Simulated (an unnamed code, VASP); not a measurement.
FeO2 in VASP and in the unnamed code

The input INCAR:

```
SYSTEM = FeO2
PREC = Accurate ; ENCUT = 600
EDIFF = 1E-6 ; ISMEAR = -1
SIGMA = 0.1 ; LREAL = .False.
LASPH = .True. ; NELM = 200
ALGO = Normal ; ISIF = 2
LWAVE = .False. ; LCHARG = .False.
ISPIN = 2 ; MAGMOM = 3.8 3.8 0 0 0 0
LORBIT = 11 ; LMAXMIX = 4
LDAU = .True. ; LDAUTYPE = 2
LDAUL = 2 -1 ; LDAUU = 6.02 0
LDAUJ = 0 0 ; LDAUPRINT = 1
GGA = PS ; NBANDS = 33
GGA_COMPAT = .False.
```

File KPOINTS:

```
Automatic mesh
0
Gamma
  4 4 6
  0 0 0
```

Contents of POSCAR:

```
FeO2
1.0
    4.6219899100      0.0000000000      0.0000000000
    0.0000000000      4.6219899100      0.0000000000
    0.0000000000      0.0000000000      3.0382728200
Fe O
2 4
Direct
    0.0000000000      0.0000000000      0.0000000000
    0.5000000000      0.5000000000      0.5000000000
    0.3040000000      0.3040000000      0.0000000000
    0.6960000000      0.6960000000      0.0000000000
    0.8040000000      0.1960000000      0.5000000000
    0.1960000000      0.8040000000      0.5000000000
```

Input for the unnamed code:

```yaml
crystal:
  lattice:
    - [4.62198991, 0.0, 0.0]
    - [0.0, 4.62198991, 0.0]
    - [0.0, 0.0, 3.03827282]
  atoms:
    - { symbol: Fe, position: [0.0, 0.0, 0.0], spin: 3.8 }
    - { symbol: Fe, position: [0.5, 0.5, 0.5], spin: 3.8 }
    - { symbol: O, position: [0.304, 0.304, 0.0] }
    - { symbol: O, position: [0.696, 0.696, 0.0] }
    - { symbol: O, position: [0.804, 0.196, 0.5] }
    - { symbol: O, position: [0.196, 0.804, 0.5] }
kpoints:
  mp_grid: { grid: [4, 4, 6], shift: [0, 0, 0] }
magnetization:
  spin_polarized: true
scf:
  occupations: { method: fermi_dirac }
hamiltonian:
  pseudopotentials: { kind: paw }
  xc: pbesol
  hubbard:
    projectors: all-electron-ortho-atomic
    sites: [{ species: Fe, l: d, u_eff: 6.02 }]
basis:
  ecutwfc: 420
output:
  forces: true
  stress: true
  eigenvalues: true
```

Alike in both runs: task single point; functional PBEsol; k mesh 4 × 4 × 6; collinear spin; Hubbard terms Fe d U = 6.02 eV.

|  | VASP | unnamed code |
| --- | --- | --- |
| version | VASP 6.6.1 | unnamed code |
| potentials or method | VASP PAW PBE potentials, release 64 (Fe, O), cutoff 600 eV | PAW plane waves |
| occupations | fermi-dirac, width 0.1 eV | fermi-dirac |
| valence electrons in the cell | 40 | 56 |

|  | VASP | unnamed code | unnamed code less VASP |
| --- | --- | --- | --- |
| gap on the k mesh at the Fermi level (eV) | none | none | - |
| pressure (GPa) | -13.5 | -10.2 | +3.32 |
| traceless stress, the component that is largest in VASP (GPa) | -2.71 | -1.64 | +1.072 |
| rms of the force components (eV/Å) | 0.206 | 0.229 | +0.0235 |
| net moment per atom (μB) | 1.38 | 1.36 | -0.018 |
| size of the moment on the site where the two differ most (μB) | 4.19 | 3.76 | -0.431 |

VASP's potentials were made for PBE, not for PBEsol. Site moments also hang on the region over which each program counts them. The programs project onto different local orbitals, so the same U acts differently, and such runs can settle in different states. Atom by atom the forces differ by 0.023 eV/Å (rms over components). A gap of «none» marks a metal or a gap that the smearing closes. VASP's potentials hold 40 valence electrons a cell and the unnamed code's 56, so a difference there can come from the potentials and not from the codes. The unnamed code's warnings: filled band counts differ across k points.

Time and hardware:

- unnamed code: 14 s of wall time on 1 thread of an Intel Xeon 6975P-C (Granite Rapids), started by `dft run input.yaml --threads 1 --pin off --max-ram 2560MiB --backend cpu --events-out ev --progress --plain --runs-dir out`.

Each run was timed once on a shared host, so it is rough. A time includes anything else that the run computed. The unnamed code was a development build. These times show the scale of the cost.
